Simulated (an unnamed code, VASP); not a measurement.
## Zr2BAs3: VASP beside the unnamed code

```
CELL_PARAMETERS angstrom
3.38947 0.00000 0.00000
-1.69473 2.93536 0.00000
0.00000 0.00000 11.07198
ATOMIC_POSITIONS crystal
Zr 0.33333 0.66667 0.14835
Zr 0.33333 0.66667 0.81133
B 0.00000 0.00000 0.30259
As 0.00000 0.00000 0.97511
As 0.33333 0.66667 0.38744
As 0.66667 0.33333 0.63548
```

Alike in both runs: functional PBE; dispersion D3(BJ); k mesh 12 × 12 × 4; occupations gaussian, width 0.1 eV; no spin polarisation.

The unnamed code relaxed the structure, and its values are those at the end. VASP's run is a single point on that final structure, the one shown.

```csv
,VASP,unnamed code
version,VASP 6.6.1,unnamed code
potentials or method,"VASP PAW PBE potentials, release 64 (Zr_sv, B, As)","scalar-relativistic, plane waves, PAW"
plane-wave cutoff (eV),520,420
valence electrons in the cell,42,72
```

```csv
,VASP,unnamed code,unnamed code less VASP
gap on the k mesh at the Fermi level (eV),none,none,-
pressure (GPa),0.2,0.0,-0.23
rms of the force components (eV/Å),0.015,0.002,-0.0131
```

A gap of «none» marks a metal or a gap that the smearing closes. VASP's potentials hold 42 valence electrons a cell and the unnamed code's 72, so a difference there can come from the potentials and not from the codes.

How long it took:

|  | VASP | unnamed code |
| --- | --- | --- |
| wall time | not given | 5.4 min |
| run on | 1 core | 1 thread |
| processor | Intel Xeon Platinum 8259CL (Skylake/Cascade Lake) | Arm Neoverse N1 |
| launch command | `mpirun -np 1 vasp_std > vasp.out` | `dft run input.yaml --threads 1 --pin off --max-ram 2560MiB --backend cpu --events-out ev --progress --plain --runs-dir out` |

Each run was timed once on a shared host, so it is rough. The unnamed code's time covers its whole relaxation, of 5 steps. The unnamed code was a development build. These times show the scale of the cost.
